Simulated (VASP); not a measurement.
Write the native input for VASP 6.6.1 that does the following.

```
Task                   : single point
Functional             : PBEsol
Potentials or basis    : VASP PAW PBE potentials, release 64 (Te, Ge_d, Sb)
Cutoff                 : 520 eV
k mesh                 : 8 × 8 × 2
Occupations            : gaussian, width 0.02 eV
Spin                   : non-collinear spin, zero start, spin-orbit coupling
Starting moments       : [[0.0, 0.0, 0.0], [0.0, 0.0, 0.0], [0.0, 0.0, 0.0], [0.0, 0.0, 0.0], [0.0, 0.0, 0.0], [0.0, 0.0, 0.0], [0.0, 0.0, 0.0], [0.0, 0.0, 0.0], [0.0, 0.0, 0.0]] μB
Dipole correction      : no
Further INCAR settings : ALGO = Normal; EDIFF = 1e-06; NBANDS = 87
```

The structure of Ge2Sb2Te5 lies in POSCAR:

```
Ge2Sb2Te5
1.0
    4.2084870000     -0.0000922460     -0.0010340000
   -2.1043230000      3.6446100000      0.0010340000
    2.1000490000     -1.2124640000     17.2174540000
Te Ge Sb
5 2 2
Direct
    0.0000000000      0.0000000000      0.0000000000
    0.6017260000      0.3982740000      0.1955280000
    0.1965080000      0.8034920000      0.4118900000
    0.8034920000      0.1965080000      0.5881100000
    0.3982740000      0.6017260000      0.8044720000
    0.3004660000      0.6995340000      0.0988720000
    0.6995340000      0.3004660000      0.9011280000
    0.8963750000      0.1036250000      0.3119020000
    0.1036250000      0.8963750000      0.6880980000
```

One way to write it, as run:

INCAR

```
PREC = Accurate
ENCUT = 520
EDIFF = 1E-6
ISMEAR = 0
SIGMA = 0.02
LREAL = False
LASPH = True
NELM = 150
ALGO = Normal
ISIF = 2
LWAVE = False
LCHARG = False
MAGMOM = 0 0 0 0 0 0 0 0 0 0 0 0 0 0 0 0 0 0 0 0 0 0 0 0 0 0 0
LORBIT = 11
LSORBIT = True
GGA_COMPAT = False
LORBMOM = True
GGA = PS
NBANDS = 87
KPAR = 4
```

KPOINTS

```
Automatic mesh
0
Gamma
  8 8 2
```

Potentials or basis: VASP PAW PBE potentials, release 64 (Te, Ge_d, Sb).

Launch:

```console
$ cat potpaw_PBE.64/Te/POTCAR potpaw_PBE.64/Ge_d/POTCAR potpaw_PBE.64/Sb/POTCAR > POTCAR
$ mpirun -np 4 vasp_ncl > vasp.out
```

It gave:

* Pressure: 0.2 GPa
* Largest force: 0.043 eV/Å
* Net moment: 0.00 μB per cell
* Valence electrons inside the program's atomic spheres: Te 3.36, 3.37, 3.33 (each value once); Ge 12.13; Sb 2.33

Caveat: the PAW data sets were made with another functional, which shifts forces and pressure a little; this functional lacks dispersion, which binds layers or chains, so the pressure and a relaxed spacing across them are unreliable.

Run time: 10 min on 4 MPI ranks on Intel(R) Xeon(R) 6975P-C (Granite Rapids) (shared host), peak memory 1.9 GiB a rank.
